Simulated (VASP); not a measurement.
Runs of VASP 6.6.1 on Ge. The structure is that of space group P6_3/mmc (No. 194), or close to it. The cells are those of the table. This isn't the form of Ge at room conditions, which is diamond.

```tsv
task	cell	k mesh	cutoff (eV)	gap on the mesh (eV)	pressure (GPa)
single point	a = 2.982, b = 2.982, c = 4.623 Å, angles 90.0, 90.0, 120.0°, 2 atoms	19 × 19 × 11	520	none	6.6
single point	a = 2.938, b = 2.938, c = 4.555 Å, angles 90.0, 90.0, 120.0°, 2 atoms	19 × 19 × 11	520	none	11.0
relaxation of cell and atoms	relaxed from a = 3.008, b = 3.008, c = 4.911 Å, angles 90.0, 90.0, 120.0°, 2 atoms	12 × 12 × 7	600	none	0.1
single point	a = 3.066, b = 3.066, c = 4.753 Å, angles 90.0, 90.0, 120.0°, 2 atoms	19 × 19 × 11	520	none	0.2
single point	a = 3.066, b = 3.066, c = 4.753 Å, angles 90.0, 90.0, 120.0°, 2 atoms	12 × 12 × 7	520	none	(a)
```

Alike in all rows: level PBE; potentials or basis VASP PAW PBE potentials, release 64 (Ge_d); no spin polarisation; smearing fermi-dirac 0.1 eV.

Problem. Fill in the values left out.

Solution. (a) 0.0.

Caveats: the cell stands under pressure (at least some runs).

A k mesh can miss the band edges, and the runs leave out spin-orbit coupling on Ge.

A gap of «none» marks levels without a gap at the run's occupations.

Wall time of the runs with 2 atoms in the input: PBE single point (4 runs), 29 s to 1.9 min each; PBE cell relaxation, 2.9 min. They ran on one MPI rank of Intel Xeon Platinum 8488C (Sapphire Rapids). Launch command: `mpirun -np 1 vasp_std > vasp.out`. The times give a sense of scale, and aren't a controlled comparison. The hosts were shared with other jobs.
